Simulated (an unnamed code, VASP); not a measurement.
## One calculation of SiO2, two programs

```
Si O
1.0
     3.78163    0.00000    0.00000
     0.00000    3.78163    0.00000
     0.00000    0.00000    2.80181
Si O
2 4
Direct
  0.50000 0.50000 0.50000
  0.00000 0.00000 0.00000
  0.69443 0.69443 0.00000
  0.19443 0.80557 0.50000
  0.30557 0.30557 0.00000
  0.80557 0.19443 0.50000
```

Alike in both runs: task single point; functional LDA; k mesh 6 × 6 × 10; occupations gaussian, width 0.05 eV; no spin polarisation.

|  | VASP | unnamed code |
| --- | --- | --- |
| version | VASP 6.6.1 | unnamed code |
| potentials or method | VASP PAW LDA potentials, release 64 (Si, O), cutoff 520 eV | scalar-relativistic, plane waves, PAW |
| valence electrons in the cell | 32 | 32 |

```csv
,VASP,unnamed code,unnamed code less VASP
gap on the k mesh at the Fermi level (eV),5.17,5.22,+0.057
least direct gap on the mesh (eV),5.17,5.22,+0.057
rms of the force components (eV/Å),0.307,0.323,+0.0156
```

LDA's correlation is that of Perdew and Zunger in VASP and of Perdew and Wang (1992) in the unnamed code. Atom by atom the forces differ by 0.016 eV/Å (rms over components).

Run times:

- unnamed code: 4.2 s of wall time on 2 threads of an Arm Neoverse N1, started by `dft run input.yaml --threads 2 --pin off --max-ram 4096MiB --backend cpu --events-out ev --progress --plain --runs-dir out`.

Each time is that of a single run on a shared host, so it is rough. A time includes anything else that the run computed. The unnamed code was a development build.
